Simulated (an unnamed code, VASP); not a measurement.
One calculation of Au, two programs

Contents of INCAR:

```
SYSTEM = Au
PREC = Accurate
ENCUT = 500
EDIFF = 1E-6
ISMEAR = 0
SIGMA = 0.05
LREAL = .FALSE.
LASPH = .TRUE.
NELM = 120
ALGO = Normal
ISIF = 2
LWAVE = .FALSE.
LCHARG = .FALSE.
GGA = PE
NBANDS = 18
GGA_COMPAT = .FALSE.
```

Contents of KPOINTS:

```
Automatic mesh
0
G
  8 8 5
  0 0 0
```

File POSCAR:

```
Au
1.0
    1.4113099650     -2.5559330250      0.0000000000
    1.4113099650      2.5559330250      0.0000000000
    0.0000000000      0.0000000000      4.8931696100
Au
2
Direct
    0.6653279700      0.3346720300      0.2500000000
    0.3346720300      0.6653279700      0.7500000000
```

Input for the unnamed code:

```yaml
crystal:
  lattice:
    - [1.411309965, -2.555933025, 0.0]
    - [1.411309965, 2.555933025, 0.0]
    - [0.0, 0.0, 4.89316961]
  atoms:
    - { symbol: Au, position: [0.66532797, 0.33467203, 0.25] }
    - { symbol: Au, position: [0.33467203, 0.66532797, 0.75] }
basis:
  ecutwfc: 420
kpoints:
  mp_grid: { grid: [8, 8, 5] }
hamiltonian:
  xc: pbe
scf:
  occupations: { method: gaussian, width: 0.05 }
output:
  forces: true
  stress: true
  eigenvalues: true
```

Alike in both runs: task single point; functional PBE; k mesh 8 × 8 × 5; occupations gaussian, width 0.05 eV; no spin polarisation.

```csv
,VASP,unnamed code
version,VASP 6.6.1,unnamed code
potentials or method,"VASP PAW PBE potentials, release 64 (Au)","scalar-relativistic, plane waves, PAW"
plane-wave cutoff (eV),500,420
valence electrons in the cell,22,38
```

VASP gave:

| Property | Result |
| --- | --- |
| gap on the k mesh at the Fermi level (eV) | none |
| pressure (GPa) | 3.1 |
| traceless stress, the component that is largest in VASP (GPa) | 1.51 |
| rms of the force components (eV/Å) | 0.004 |

Q: Estimate the unnamed code's values.

A: gap on the k mesh at the Fermi level (eV): none; pressure (GPa): 3.4; traceless stress, the component that is largest in VASP (GPa): 1.52; rms of the force components (eV/Å): 0.003.

Atom by atom the forces differ by 0.000 eV/Å (rms over components). A gap of «none» marks a metal or a gap that the smearing closes. With one functional, cell and mesh, what is left measures potentials, basis and numerics. VASP's potentials hold 22 valence electrons a cell and the unnamed code's 38, so a difference there can come from the potentials and not from the codes.

Spin-orbit coupling is off throughout.
